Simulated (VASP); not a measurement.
# BaH4 (R-3m) in VASP: further runs

BaH4 is run at these levels: PBE; tasks: vibrations by perturbation theory, elastic constants.

Program: VASP 6.6.1. These are calculated values, not measurements. Logs are shortened: lines on timing, memory, paths and dates and some standing lists are left out, and cuts for length are marked.

## 1. The cell of the first run

Symmetry: R-3m, No. 166, trigonal system. Conventional cell: a = 4.582 Å, b = 4.582 Å, c = 10.603 Å, α = 90.00°, β = 90.00°, γ = 120.00°. Within 3.6 Å of Ba (site symmetry -3m) lie 20 H at 2.75 to 3.41 Å. H (site symmetry 3m) has 4 H at 2.17 to 2.71 Å and 4 Ba at 2.75 to 2.76 Å within 2.9 Å. Within 1.1 Å of H (site symmetry 3m) lie 1 H at 0.77 Å.

## 2. Vibrations by perturbation theory, PBE

INCAR reads:

```
SYSTEM = BaH4
PREC     = Accurate       ! precision mode
ENCUT    = 520            ! plane-wave cutoff, eV
EDIFF    = 1E-8           ! SCF threshold, eV
ISMEAR   = 0              ! smearing method
SIGMA    = 0.01           ! smearing width, eV
LREAL    = .False.        ! projectors in reciprocal space
LASPH    = .True.         ! aspherical terms in the spheres
NELM     = 60             ! most SCF steps
ALGO     = Normal         ! electronic algorithm
ISIF     = 2              ! what is computed and relaxed
LWAVE    = .False.        ! write WAVECAR
LCHARG   = .True.         ! write CHGCAR
GGA      = PE             ! functional
IBRION   = 8              ! ionic algorithm
NSW      = 1              ! ionic steps
LEPSILON = .True.         ! dielectric tensor by DFPT
```

KPOINTS reads:

```
Automatic mesh
0
Gamma
  6 6 6
  0 0 0
```

POSCAR reads:

```
BaH4
1.0
    2.2909126955      1.3226590615      3.5344302623
   -2.2909126955      1.3226590615      3.5344302623
    0.0000000000     -2.6453181229      3.5344302623
Ba H
1 4
Direct
    0.0000000000      0.0000000000      0.0000000000
    0.7407963546      0.7407963546      0.7407963546
    0.2592036454      0.2592036454      0.2592036454
    0.4636660222      0.4636660222      0.4636660222
    0.5363339778      0.5363339778      0.5363339778
```

Potentials or basis: VASP PAW PBE potentials, release 64 (Ba_sv, H).

The run is started by

```sh
$ cat potpaw_PBE.64/Ba_sv/POTCAR potpaw_PBE.64/H/POTCAR > POTCAR
$ mpirun -np 1 vasp_std > vasp.out
```

OUTCAR:

```text
SYSTEM = BaH4
   PREC = Accurate
   ENCUT = 520
   EDIFF = 1E-8
   ISMEAR = 0
   LREAL = .False.
   LASPH = .True.
   NELM = 60
   ISIF = 2
   GGA = PE
   IBRION = 8
   NSW = 1
   LEPSILON = .True.

 ion  position               nearest neighbor table
   1  0.000  0.000  0.000-   2 2.75   3 2.75   2 2.76   2 2.76   3 2.76   3 2.76   2 2.76   3 2.76

   2  0.741  0.741  0.741-   1 2.75   1 2.76   1 2.76   1 2.76
   3  0.259  0.259  0.259-   1 2.75   1 2.76   1 2.76   1 2.76
   4  0.464  0.464  0.464-   5 0.77
   5  0.536  0.536  0.536-   4 0.77

  LATTYP: Found a trigonal (rhomboedric) cell.
 ALAT       =     4.4147372799
 COS(alpha) =     0.4614359679

  Lattice vectors:

 A1 = (   2.2909126955,   1.3226590615,   3.5344302623)
 A2 = (  -2.2909126955,   1.3226590615,   3.5344302623)
 A3 = (   0.0000000000,  -2.6453181229,   3.5344302623)

Analysis of symmetry for initial positions (statically):
=====================================================================
 Subroutine PRICEL returns:
 Original cell was already a primitive cell.

 Routine SETGRP: Setting up the symmetry group for a
 trigonal (rhombohedral) supercell.

 Subroutine GETGRP returns: Found 12 space group operations
 (whereof 12 operations were pure point group operations)
 out of a pool of 12 trial point group operations.

The static configuration has the point symmetry D_3d.

Analysis of symmetry for dynamics (positions and initial velocities):
=====================================================================
 Subroutine PRICEL returns:
 Original cell was already a primitive cell.

 Routine SETGRP: Setting up the symmetry group for a
 trigonal (rhombohedral) supercell.

 Subroutine GETGRP returns: Found 12 space group operations
 (whereof 12 operations were pure point group operations)
 out of a pool of 12 trial point group operations.

The dynamic configuration has the point symmetry D_3d.

 Subroutine INISYM returns: Found 12 space group operations
 (whereof 12 operations are pure point group operations),
 and found     1 'primitive' translations

----------------------------------------------------------------------------------------

                                     Primitive cell

  volume of cell :      64.2580

  direct lattice vectors                    reciprocal lattice vectors
     2.290912695  1.322659062  3.534430262     0.218253625  0.126008789  0.094310344
    -2.290912695  1.322659062  3.534430262    -0.218253625  0.126008789  0.094310344
     0.000000000 -2.645318123  3.534430262     0.000000000 -0.252017578  0.094310344

  length of vectors
     4.414737280  4.414737280  4.414737280     0.269086047  0.269086047  0.269086047

  position of ions in fractional coordinates (direct lattice)
     0.000000000  0.000000000  0.000000000
[... 557 lines left out ...]

------------------------ aborting loop because EDIFF is reached ----------------------------------------

 INTERNAL STRAIN TENSOR  FOR ION    4  DIRECTION 3   (eV/Angst):
 -----------------------------------------------------------------------------
    -0.33915 -0.00000  0.00000
     0.00000 -0.33915  0.00000
     0.00000  0.00000 24.41814

 MACROSCOPIC STATIC DIELECTRIC TENSOR (including local field effects in DFT)
 ------------------------------------------------------
           4.162034     0.000000    -0.000000
           0.000000     4.162034     0.000000
           0.000000     0.000000     4.858773
 ------------------------------------------------------

 PIEZOELECTRIC TENSOR (including local field effects)  for field in x, y, z        (e  Angst)
          XX          YY          ZZ          XY          YZ          ZX
  --------------------------------------------------------------------------------
  x     0.00000     0.00000     0.00000     0.00000     0.00000     0.00000
  y     0.00000     0.00000     0.00000     0.00000     0.00000     0.00000
  z     0.00000     0.00000     0.00000     0.00000     0.00000     0.00000

 PIEZOELECTRIC TENSOR (including local field effects)  for field in x, y, z        (C/m^2)
          XX          YY          ZZ          XY          YZ          ZX
  --------------------------------------------------------------------------------
  x     0.00000     0.00000     0.00000     0.00000     0.00000     0.00000
  y     0.00000     0.00000     0.00000     0.00000     0.00000     0.00000
  z     0.00000     0.00000     0.00000     0.00000     0.00000     0.00000

 BORN EFFECTIVE CHARGES (including local field effects) (in |e|, cummulative output)
 ---------------------------------------------------------------------------------
 ion    1
    1     2.42600     0.00000     0.00000
    2     0.00000     2.42600     0.00000
    3     0.00000     0.00000     2.33478
 ion    2
    1    -1.11293     0.00000     0.00000
    2     0.00000    -1.11293    -0.00000
    3     0.00000    -0.00000    -1.27289
 ion    3
    1    -1.11293     0.00000     0.00000
    2     0.00000    -1.11293    -0.00000
    3     0.00000    -0.00000    -1.27289
 ion    4
    1    -0.10007     0.00000     0.00000
    2     0.00000    -0.10007     0.00000
    3     0.00000     0.00000     0.10550
 ion    5
    1    -0.10007     0.00000     0.00000
    2     0.00000    -0.10007     0.00000
    3     0.00000     0.00000     0.10550

 INTERNAL STRAIN TENSOR FOR ION    5 for displacements in x,y,z  (eV/Angst):
          X           Y           Z          XY          YZ          ZX
  --------------------------------------------------------------------------------
  x     0.00000     0.00000     0.00000    -1.44768     0.00000     0.75261
  y    -1.44768     1.44768    -0.00000     0.00000     0.75197     0.00000
  z     0.33915     0.33915   -24.41814     0.00000    -0.00000     0.00000

 SECOND DERIVATIVES (NOT SYMMETRIZED)
 ------------------------------------
               1X          1Y          1Z          2X          2Y          2Z          3X          3Y          3Z          4X          4Y          4Z          5X          5Y          5Z
  1X    -2.064457    0.000000    0.000000    0.875266    0.000000    0.000000    0.875266    0.000000    0.000000    0.156963    0.000000    0.000000    0.156963    0.000000    0.000000
  1Y     0.000000   -2.064457   -0.000000    0.000000    0.875266    0.000000    0.000000    0.875266    0.000000    0.000000    0.156963   -0.000000    0.000000    0.156963   -0.000000
  1Z     0.000000   -0.000000   -1.653646    0.000000    0.000000    0.902288    0.000000    0.000000    0.902288    0.000000   -0.000000   -0.075465    0.000000   -0.000000   -0.075465
  2X     0.874754    0.000000    0.000000   -1.704045    0.000000    0.000000    0.484856   -0.000000    0.000000    0.010263    0.000000    0.000000    0.334173   -0.000000    0.000000
  2Y     0.000000    0.874754    0.000000   -0.000000   -1.704045   -0.000000    0.000000    0.484856    0.000000    0.000000    0.010263    0.000000    0.000000    0.334173   -0.000000
  2Z     0.000000    0.000000    0.898355    0.000000   -0.000000   -1.600829    0.000000    0.000000    0.514279    0.000000    0.000000    0.609154    0.000000   -0.000000   -0.420959
  3X     0.874754    0.000000    0.000000    0.484856   -0.000000    0.000000   -1.704045    0.000000    0.000000    0.334173   -0.000000    0.000000    0.010263    0.000000    0.000000
  3Y     0.000000    0.874754    0.000000    0.000000    0.484856    0.000000   -0.000000   -1.704045   -0.000000    0.000000    0.334173   -0.000000    0.000000    0.010263    0.000000
  3Z     0.000000    0.000000    0.898355    0.000000    0.000000    0.514279    0.000000   -0.000000   -1.600829    0.000000   -0.000000   -0.420959    0.000000    0.000000    0.609154
  4X     0.155572    0.000000    0.000000    0.009424    0.000000    0.000000    0.334497   -0.000000    0.000000   -0.863363    0.000000    0.000000    0.363869    0.000000    0.000000
  4Y     0.000000    0.155572   -0.000000   -0.000000    0.009424    0.000000    0.000000    0.334497   -0.000000   -0.000000   -0.863363   -0.000000    0.000000    0.363869    0.000000
  4Z     0.000000   -0.000000   -0.075972    0.000000    0.000000    0.608059    0.000000   -0.000000   -0.421252    0.000000   -0.000000  -28.177688    0.000000    0.000000   28.066854
  5X     0.155572    0.000000    0.000000    0.334497   -0.000000    0.000000    0.009424    0.000000    0.000000    0.363869    0.000000    0.000000   -0.863363    0.000000    0.000000
  5Y     0.000000    0.155572   -0.000000    0.000000    0.334497   -0.000000   -0.000000    0.009424    0.000000    0.000000    0.363869    0.000000   -0.000000   -0.863363   -0.000000
  5Z     0.000000   -0.000000   -0.075972    0.000000   -0.000000   -0.421252    0.000000    0.000000    0.608059    0.000000    0.000000   28.066854    0.000000   -0.000000  -28.177688

 Eigenvectors and eigenvalues of the dynamical matrix
 ----------------------------------------------------

   1 f  =  117.264486 THz   736.794495 2PiTHz 3911.522217 cm-1   484.966728 meV
             X         Y         Z           dx          dy          dz
      0.000000  0.000000  0.000000    -0.000000   -0.000000    0.000000
      0.000000  0.000000  7.854879    -0.000000    0.000000    0.013444
      0.000000  0.000000  2.748412    -0.000000   -0.000000   -0.013444
      0.000000  0.000000  4.916386    -0.000000   -0.000000   -0.706979
      0.000000  0.000000  5.686905     0.000000    0.000000    0.706979
[... 105 lines left out ...]
  15 f/i=    0.008072 THz     0.050718 2PiTHz    0.269253 cm-1     0.033383 meV
             X         Y         Z           dx          dy          dz
      0.000000  0.000000  0.000000    -0.000000   -0.000000   -0.985486
      0.000000  0.000000  7.854879    -0.000000   -0.000000   -0.084410
      0.000000  0.000000  2.748412    -0.000000   -0.000000   -0.084410
      0.000000  0.000000  4.916386    -0.000000   -0.000000   -0.085346
      0.000000  0.000000  5.686905    -0.000000   -0.000000   -0.085346

--------------------------------------------------------------------------------------------------------

 MACROSCOPIC STATIC DIELECTRIC TENSOR IONIC CONTRIBUTION
 ------------------------------------------------------
           8.114179    -0.000000    -0.000000
          -0.000000     8.114179     0.000000
          -0.000000     0.000000     9.292891
 ------------------------------------------------------

 ELASTIC MODULI CONTR FROM IONIC RELAXATION (kBar)
 Direction    XX          YY          ZZ          XY          YZ          ZX
 --------------------------------------------------------------------------------
 XX        -110.5989    107.7688     15.6174     -0.0000     36.7832      0.0000
 YY         107.7688   -110.5989     15.6174      0.0000    -36.7832     -0.0000
 ZZ          15.6174     15.6174   -580.7869      0.0000     -0.0000     -0.0000
 XY          -0.0000      0.0000      0.0000   -109.1838      0.0000     36.8242
 YZ          36.7832    -36.7832     -0.0000      0.0000    -25.2872     -0.0000
 ZX           0.0000     -0.0000     -0.0000     36.8242     -0.0000    -25.3250
 --------------------------------------------------------------------------------

 PIEZOELECTRIC TENSOR IONIC CONTR  for field in x, y, z        (C/m^2)
          XX          YY          ZZ          XY          YZ          ZX
  --------------------------------------------------------------------------------
  x     0.00000    -0.00000    -0.00000    -0.00000    -0.00000    -0.00000
  y     0.00000    -0.00000     0.00000     0.00000     0.00000    -0.00000
  z     0.00000    -0.00000    -0.00000    -0.00000    -0.00000     0.00000
```

Wall time 17 min (1 thread of Oxide Virtual Turin-like, shared host); peak memory 0.38 GiB.

Results:

- Electronic dielectric tensor (diagonal): 4.16, 4.16, 4.86
- Born charges (mean of the diagonal): Ba +2.40; H -1.17, -0.03 e
- Highest phonon frequency at Γ, LO-TO splitting left out: 3912 cm⁻¹

Phonon frequencies in cm⁻¹ (negative: imaginary):
```csv
q point,frequencies
"(0.000, 0.000, 0.000)",0 0 0 145 317 317 554 554 555 609 609 755 789 789 3912
```

Electronic dielectric tensor:
```
4.16 0.00 0.00
0.00 4.16 0.00
0.00 0.00 4.86
```

Born effective charge tensors (e):
atom 1, Ba
```
2.43 0.00 0.00
0.00 2.43 0.00
0.00 0.00 2.33
```
atom 2, H
```
-1.11  0.00  0.00
 0.00 -1.11  0.00
 0.00  0.00 -1.27
```
atom 3, H
```
-1.11  0.00  0.00
 0.00 -1.11  0.00
 0.00  0.00 -1.27
```
atom 4, H
```
-0.10  0.00  0.00
 0.00 -0.10  0.00
 0.00  0.00  0.11
```
atom 5, H
```
-0.10  0.00  0.00
 0.00 -0.10  0.00
 0.00  0.00  0.11
```

Caveat: spin-orbit coupling is left out, which moves the levels of the heavy elements.

## 3. Elastic constants, PBE

INCAR reads:

```
SYSTEM = BaH4
PREC = Accurate ; ENCUT = 600
EDIFF = 1E-8 ; ISMEAR = 0
SIGMA = 0.01 ; LREAL = .FALSE.
LASPH = .TRUE. ; NELM = 100
ALGO = Normal ; ISIF = 3
LWAVE = .FALSE. ; LCHARG = .FALSE.
GGA = PE ; IBRION = 6
NFREE = 2 ; POTIM = 0.015
NSW = 1
```

KPOINTS reads:

```
Automatic mesh
0
G
  6 6 6
  0 0 0
```

POSCAR is that of step 2.

Potentials or basis: VASP PAW PBE potentials, release 64 (Ba_sv, H).

The run is started by

```sh
$ cat potpaw_PBE.64/Ba_sv/POTCAR potpaw_PBE.64/H/POTCAR > POTCAR
$ mpirun -np 1 vasp_std > vasp.out
```

It took 17 min on 1 thread of Oxide Virtual Turin-like, shared host; peak memory 0.33 GiB.

Results (log left out):

```yaml
Voigt_bulk_modulus: 30 GPa
Highest_phonon_frequency_at_Γ_LO-TO_splitting_left_out: 3917 cm⁻¹
```

Phonon frequencies in cm⁻¹ (negative: imaginary):
```
              q point                                             frequencies
(0.000, 0.000, 0.000)  0 0 0 145 318 318 556 561 561 609 609 755 789 789 3917
```

Elastic tensor in Voigt notation (GPa, in the Cartesian axes of the cell as first typed):
```
 60  27   9  10   0   0
 27  60   9 -10   0   0
  9   9  65   0   0   0
 10 -10   0  19   0   0
  0   0   0   0  19  10
  0   0   0   0  10  16
```

Clamped-ion elastic tensor (GPa):
```
 71  16   7   6   0   0
 16  71   7  -6   0   0
  7   7 124   0   0   0
  6  -6   0  21   0   0
  0   0   0   0  21   6
  0   0   0   0   6  27
```

Pressure term: the cell is under a pressure of 0.47 GPa, the mean of the first three numbers on OUTCAR's first "in kB" line. VASP's IBRION = 6 tables leave the pressure out of the nine constants of the upper-left block (C11, C12, …, C33). This is a convention, and it matters only for a stressed cell: the moduli and the test of stability need the slopes of stress against strain, which include it. So 0.47 GPa was added to those nine, and the others, such as C44, are unchanged. That makes C11 60 GPa in place of 59.

Caveat: spin-orbit coupling is left out, which moves the levels of the heavy elements.
